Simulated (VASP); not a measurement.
Write the native input for VASP 6.6.1 that does the following.

```yaml
Task: single point
Functional: HSE06
Potentials_or_basis: VASP PAW PBE potentials, release 64 (In_d, Sb)
Cutoff: 400 eV
k_mesh: 4 × 4 × 4
Occupations: fermi-dirac, width 0.05 eV
Spin: no spin polarisation
Dipole_correction: no
Grid_for_exact_exchange_PRECFOCK: Normal
Further_INCAR_settings: ALGO = Normal; EDIFF = 1e-06; NBANDS = 16
Share_of_exact_exchange: 0.25
Screening_parameter: 0.2079 1/Å
```

InSb (zinc blende type):

```
CELL_PARAMETERS angstrom
0.00000 3.36369 3.36369
3.36369 0.00000 3.36369
3.36369 3.36369 0.00000
ATOMIC_POSITIONS crystal
In 0.00000 0.00000 0.00000
Sb 0.25000 0.25000 0.25000
```

One way to write it, as run:

POSCAR

```
InSb
1.0
    0.0000000000      3.3636892207      3.3636892207
    3.3636892207      0.0000000000      3.3636892207
    3.3636892207      3.3636892207      0.0000000000
In Sb
1 1
Direct
    0.0000000000      0.0000000000      0.0000000000
    0.2500000000      0.2500000000      0.2500000000
```

INCAR.step1

```
PREC = Accurate ; ENCUT = 400
EDIFF = 1E-5 ; ISMEAR = -1
SIGMA = 0.05 ; LREAL = F
LASPH = T ; NELM = 120
ALGO = Normal ; ISIF = 2
LWAVE = T ; LCHARG = F
NBANDS = 16 ; GGA = PE
GGA_COMPAT = F
```

INCAR.step2

```
PREC = Accurate ; ENCUT = 400
EDIFF = 1E-6 ; ISMEAR = -1
SIGMA = 0.05 ; LREAL = F
LASPH = T ; NELM = 120
ALGO = Normal ; ISIF = 2
LWAVE = F ; LCHARG = F
GGA = PE ; LHFCALC = T
HFSCREEN = 0.2079 ; PRECFOCK = Normal
NBANDS = 16 ; ISTART = 1
GGA_COMPAT = F
```

KPOINTS

```
Automatic mesh
0
Gamma
  4 4 4
```

Potentials or basis: VASP PAW PBE potentials, release 64 (In_d, Sb).

Launch:

```console
$ cat potpaw_PBE.64/In_d/POTCAR potpaw_PBE.64/Sb/POTCAR > POTCAR
$ cp INCAR.step1 INCAR
$ mpirun -np 1 vasp_std > vasp.out
$ cp INCAR.step2 INCAR
$ mpirun -np 1 vasp_std > vasp.out
```

Results of the run:

```json
{
  "Pressure": "-2.9 GPa",
  "Band gap on the k mesh": "zero (filled and empty bands touch)"
}
```

Caveat: the k points lie up to 0.40 Å⁻¹ apart; the PAW data sets were made with another functional, which shifts forces and pressure a little; spin-orbit coupling is left out, which moves the levels of the heavy elements.

It took 14 min on 1 thread of Intel Xeon 8259CL (shared host), peak memory 0.29 GiB.
